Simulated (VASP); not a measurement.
# Hf (Fd-3m) in VASP: a series of runs

Hf is run at these levels: r2SCAN; tasks: single point.

Everything below comes from runs of VASP 6.6.1. Logs are shortened: lines on timing, memory, paths and dates and some standing lists are left out, and cuts for length are marked.

## 1. The cell of the first run

The structure is cubic, space group Fd-3m (No. 227). The conventional cell has a = 6.470 Å, b = 6.470 Å, c = 6.470 Å, α = 90.00°, β = 90.00°, γ = 90.00°. Within 3.7 Å of Hf (site symmetry -43m) lie 4 Hf at 2.80 Å.

This isn't the form of Hf at room conditions, which is hcp.

## 2. Single point, r2SCAN

POSCAR

```
Hf
1.0
    0.0000000000      3.2348718908      3.2348718908
    3.2348718908      0.0000000000      3.2348718908
    3.2348718908      3.2348718908      0.0000000000
Hf
2
Direct
    0.1250000000      0.1250000000      0.1250000000
    0.8750000000      0.8750000000      0.8750000000
```

INCAR.step1

```
PREC = Accurate
ENCUT = 520
ISMEAR = -1
SIGMA = 0.1
LREAL = F
LASPH = T
NELM = 100
NBANDS = 17
GGA = PE
ALGO = Normal
EDIFF = 1E-4
LWAVE = T
LCHARG = F
```

INCAR.step2

```
PREC = Accurate
ENCUT = 520
EDIFF = 1E-7
ISMEAR = -1
SIGMA = 0.1
LREAL = F
LASPH = T
NELM = 100
ALGO = Normal
ISIF = 2
LWAVE = F
LCHARG = F
METAGGA = R2SCAN
LMIXTAU = T
NBANDS = 17
ISTART = 1
```

KPOINTS

```
regular mesh
0
Gamma
  9 9 9
```

Potentials or basis: VASP PAW PBE potentials, release 64 (Hf_pv).

On the command line:

```console
> cat potpaw_PBE.64/Hf_pv/POTCAR > POTCAR
> cp INCAR.step1 INCAR
> mpirun -np 1 vasp_std > vasp.out
> cp INCAR.step2 INCAR
> mpirun -np 1 vasp_std > vasp.out
```

OUTCAR:

```text
PREC = Accurate
   ENCUT = 520
   EDIFF = 1E-7
   ISMEAR = -1
   LREAL = F
   LASPH = T
   NELM = 100
   ISIF = 2
   METAGGA = R2SCAN
   ISTART = 1

 ion  position               nearest neighbor table
   1  0.125  0.125  0.125-   2 2.80   2 2.80   2 2.80   2 2.80
   2  0.875  0.875  0.875-   1 2.80   1 2.80   1 2.80   1 2.80

  LATTYP: Found a face centered cubic cell.
 ALAT       =     6.4697437816

  Lattice vectors:

 A1 = (   0.0000000000,   3.2348718908,   3.2348718908)
 A2 = (   3.2348718908,   0.0000000000,   3.2348718908)
 A3 = (   3.2348718908,   3.2348718908,   0.0000000000)

Analysis of symmetry for initial positions (statically):
=====================================================================
 Subroutine PRICEL returns:
 Original cell was already a primitive cell.

 Routine SETGRP: Setting up the symmetry group for a
 face centered cubic supercell.

 Subroutine GETGRP returns: Found 48 space group operations
 (whereof 12 operations were pure point group operations)
 out of a pool of 48 trial point group operations.

The static configuration has the point symmetry D_3d.
 The point group associated with its full space group is O_h .

Analysis of symmetry for dynamics (positions and initial velocities):
=====================================================================
 Subroutine PRICEL returns:
 Original cell was already a primitive cell.

 Routine SETGRP: Setting up the symmetry group for a
 face centered cubic supercell.

 Subroutine GETGRP returns: Found 48 space group operations
 (whereof 12 operations were pure point group operations)
 out of a pool of 48 trial point group operations.

The dynamic configuration has the point symmetry D_3d.
 The point group associated with its full space group is O_h .

 Subroutine INISYM returns: Found 48 space group operations
 (whereof 12 operations are pure point group operations),
 and found     1 'primitive' translations

----------------------------------------------------------------------------------------

                                     Primitive cell

  volume of cell :      67.7020

  direct lattice vectors                    reciprocal lattice vectors
     0.000000000  3.234871891  3.234871891    -0.154565626  0.154565626  0.154565626
     3.234871891  0.000000000  3.234871891     0.154565626 -0.154565626  0.154565626
     3.234871891  3.234871891  0.000000000     0.154565626  0.154565626 -0.154565626

  length of vectors
     4.574799701  4.574799701  4.574799701     0.267715518  0.267715518  0.267715518

  position of ions in fractional coordinates (direct lattice)
     0.125000000  0.125000000  0.125000000
     0.875000000  0.875000000  0.875000000

  ion indices of the primitive-cell ions
   primitive index   ion index
                 1           1
                 2           2

----------------------------------------------------------------------------------------

 KPOINTS: regular mesh

Automatic generation of k-mesh.
 Grid dimensions read from file:
 generate k-points for:    9    9    9

 Generating k-lattice:

  Cartesian coordinates                     Fractional coordinates (reciprocal lattice)
    -0.017173958  0.017173958  0.017173958     0.111111111  0.000000000  0.000000000
     0.017173958 -0.017173958  0.017173958     0.000000000  0.111111111  0.000000000
     0.017173958  0.017173958 -0.017173958     0.000000000  0.000000000  0.111111111

  Length of vectors
     0.029746169  0.029746169  0.029746169

  Shift w.r.t. Gamma in fractional coordinates (k-lattice)
     0.000000000  0.000000000  0.000000000

 Subroutine IBZKPT returns following result:
 ===========================================

 Found     35 irreducible k-points:

 Following reciprocal coordinates:
            Coordinates               Weight
  0.000000  0.000000  0.000000      1.000000
  0.111111  0.000000  0.000000      8.000000
  0.222222  0.000000  0.000000      8.000000
  0.333333  0.000000  0.000000      8.000000
  0.444444  0.000000  0.000000      8.000000
  0.111111  0.111111  0.000000      6.000000
[... 16 lines left out ...]
 -0.333333  0.333333  0.000000     12.000000
  0.444444  0.444444  0.000000      6.000000
 [... further k-points ...]
   k-points           NKPTS =     35   k-points in BZ     NKDIM =     35   number of bands    NBANDS=     17
   number of dos      NEDOS =    301   number of ions     NIONS =      2
   total plane-waves  NPLWV =  46656
   dimension x,y,z NGX =    36 NGY =   36 NGZ =   36
   dimension x,y,z NGXF=    72 NGYF=   72 NGZF=   72
   ions per type =               2
   NGX,Y,Z   is equivalent  to a cutoff of  13.08, 13.08, 13.08 a.u.
   NGXF,Y,Z  is equivalent  to a cutoff of  26.16, 26.16, 26.16 a.u.
 SYSTEM =  unknown system
   PREC   = accura    normal or accurate (medium, high low for compatibility)
   ISTART =      1    job   : 0-new  1-cont  2-samecut
   ICHARG =      0    charge: 1-file 2-atom 10-const
   ISPIN  =      1    spin polarized calculation?
   LNONCOLLINEAR =      F non collinear calculations
   LSORBIT =      F    spin-orbit coupling
   LASPH  =      T    aspherical Exc in radial PAW
   ENCUT  =  520.0 eV  38.22 Ry    6.18 a.u.   8.51  8.51  8.51*2*pi/ulx,y,z
   NELM   =    100;   NELMIN=  2; NELMDL=  0     # of ELM steps
   EDIFF  = 0.1E-06   stopping-criterion for ELM
   LREAL  =      F    real-space projection
   EDIFFG = 0.1E-05   stopping-criterion for IOM
   NSW    =      0    number of steps for IOM
   IBRION =     -1    ionic relax: 0-MD 1-quasi-New 2-CG
   NFREE  =      0    steps in history (QN), initial steepest desc. (CG)
   ISIF   =      2    stress and relaxation
   ISYM   =      2    0-nonsym 1-usesym 2-fastsym
   POTIM  = 0.5000    time-step for ionic-motion
   TEBEG  =    0.0;   TEEND  =   0.0 temperature during run
   PSTRESS=    0.0 pullay stress
   NELECT =      20.0000    total number of electrons
   NUPDOWN=      -1.0000    fix difference up-down
   EMIN   =  10.00;   EMAX   =-10.00  energy-range for DOS
   EFERMI =   0.00;   METHOD = LEGACY
   ISMEAR =    -1;   SIGMA  =   0.10  broadening in eV -4-tet -1-fermi 0-gaus
   EFERMI_NEDOS =   21; number of points for ismear=-14 and -15
   IALGO  =     38    algorithm
   IMIX   =      4    mixing-type and parameters
     AMIX     =   0.40;   BMIX     =  1.00
     AMIX_MAG =   1.60;   BMIX_MAG =  1.00
  volume/ion in A,a.u.               =      33.85       228.44
  Fermi-wavevector in a.u.,A,eV,Ry     =   1.090313  2.060392 16.174359  1.188782
  Thomas-Fermi vector in A             =   2.226535
   LORBIT       =      0    0 simple, 1 ext, 2 COOP (PROOUT), +10 PAW based schemes
   METAGGA = R2SCAN    functional components
   LHFCALC =     F    Hartree Fock is set to
   AEXX    =    0.0000 exact exchange contribution
   IVDW    =     0    specifies the selected vdW correction
   LEPSILON=     F    determine dielectric tensor
   LRPA    =     F    only Hartree local field effects (RPA)
 non-spin polarized calculation
  energy-cutoff  :      520.00
  volume of cell :       67.70
 maximum number of plane-waves:      1853
 NGX is ok and might be reduce to    36

 number of electron      20.0000000 magnetization

 Free energy of the ion-electron system (eV)
  ---------------------------------------------------
  ext. energy  EPLUGINS =         0.00000000
  ---------------------------------------------------
  free energy    TOTEN  =       -84.38209264 eV

  energy without entropy =      -84.22221095  energy(sigma->0) =      -84.30215179

 E-fermi :   1.6600     XC(G=0):  -9.8545

 val. band max:        1.6538449041   @ k =   0.4444   0.0000   0.0000
 cond. band min:       1.6784591857   @ k =   0.2222   0.0000   0.0000
 fundamental gap:      0.0246142816
 Fermi energy:         1.6600193906

 k-point     1 :       0.0000    0.0000    0.0000
  band No.  band energies     occupation
      1     -30.5042      2.00000
      2     -30.5042      2.00000
      3     -30.5042      2.00000
      4     -29.8419      2.00000
      5     -29.8419      2.00000
      6     -29.8419      2.00000
[... 9 lines left out ...]
     16       7.7483      0.00000
     17       7.7483      0.00000

 k-point     2 :       0.1111    0.0000    0.0000
  band No.  band energies     occupation
      1     -30.5135      2.00000
      2     -30.5135      2.00000
      3     -30.5029      2.00000
      4     -29.8450      2.00000
      5     -29.8322      2.00000
      6     -29.8322      2.00000
[... 9 lines left out ...]
     16       7.6990      0.00000
     17       7.6990      0.00000

 k-point     3 :       0.2222    0.0000    0.0000
  band No.  band energies     occupation
      1     -30.5358      2.00000
      2     -30.5358      2.00000
      3     -30.4999      2.00000
      4     -29.8526      2.00000
      5     -29.8088      2.00000
      6     -29.8088      2.00000
[... 9 lines left out ...]
     16       7.5261      0.00000
     17       7.5261      0.00000

 k-point     4 :       0.3333    0.0000    0.0000
  band No.  band energies     occupation
      1     -30.5595      2.00000
      2     -30.5595      2.00000
      3     -30.4969      2.00000
      4     -29.8607      2.00000
      5     -29.7838      2.00000
      6     -29.7838      2.00000
[... 9 lines left out ...]
     16       7.1787      0.00000
     17       7.1787      0.00000
[... 343 lines left out ...]
      1     -30.6577      2.00000
      2     -30.6288      2.00000
      3     -30.2728      2.00000
      4     -30.0918      2.00000
      5     -29.7111      2.00000
      6     -29.6860      2.00000
[... 9 lines left out ...]
     16       6.4943      0.00000
     17       6.5663      0.00000

 k-point    23 :      -0.3333    0.3333    0.0000
  band No.  band energies     occupation
      1     -30.6621      2.00000
      2     -30.6124      2.00000
      3     -30.3101      2.00000
      4     -30.0515      2.00000
      5     -29.7282      2.00000
      6     -29.6836      2.00000
[... 9 lines left out ...]
     16       5.7169      0.00000
     17       7.2734      0.00000

 k-point    24 :       0.4444    0.4444    0.0000
  band No.  band energies     occupation
      1     -30.6451      2.00000
      2     -30.6451      2.00000
      3     -30.2420      2.00000
      4     -30.1280      2.00000
      5     -29.6941      2.00000
      6     -29.6941      2.00000
[... 9 lines left out ...]
     16       5.0924      0.00000
     17       7.2836      0.00000

 [... further k-points ...]
[... 5 lines left out ...]
  --------------------------------------------------------------------------------------
  -------------------------------------------------------------------------------------
  Total       -0.0369746     -0.0369746     -0.0369746      0.0000000     -0.0000000      0.0000000
  in kB       -0.8750106     -0.8750106     -0.8750106      0.0000000     -0.0000000      0.0000000
  external PRESSURE =      -0.8750106 kB  Pullay stress =       0.0000000 kB

 VOLUME and BASIS-vectors are now :
 -----------------------------------------------------------------------------
  energy-cutoff  :      520.00
  volume of cell :       67.70
      direct lattice vectors                 reciprocal lattice vectors
     0.000000000  3.234871891  3.234871891    -0.154565626  0.154565626  0.154565626
     3.234871891  0.000000000  3.234871891     0.154565626 -0.154565626  0.154565626
     3.234871891  3.234871891  0.000000000     0.154565626  0.154565626 -0.154565626

 POSITION                                       TOTAL-FORCE (eV/Angst)
 -----------------------------------------------------------------------------------
      0.80872      0.80872      0.80872         0.000000     -0.000000      0.000000
      5.66103      5.66103      5.66103        -0.000000      0.000000     -0.000000
 -----------------------------------------------------------------------------------
    total drift:                                0.000000      0.000000      0.000000

  FREE ENERGIE OF THE ION-ELECTRON SYSTEM (eV)
  ---------------------------------------------------
  free  energy   TOTEN  =       -84.3820926417 eV

  energy  without entropy=      -84.2222109464  energy(sigma->0) =      -84.30215179
```

Wall time 87 s (1 thread of Intel Xeon 6975P-C (Granite Rapids), shared host); peak memory 0.22 GiB.

Results:

```yaml
Free_energy: -84.3821 eV
Pressure: -0.1 GPa
Band_gap_on_the_k_mesh: zero (bands 10 and 11 overlap by 0.66 eV)
```

Caveat: the PAW data sets were made with another functional, which shifts forces and pressure a little; spin-orbit coupling is left out, which moves the levels of the heavy elements.

(Part 1 of 2 ends here.)

The gap in the log of VASP goes by the Fermi energy; the results here count the filled bands.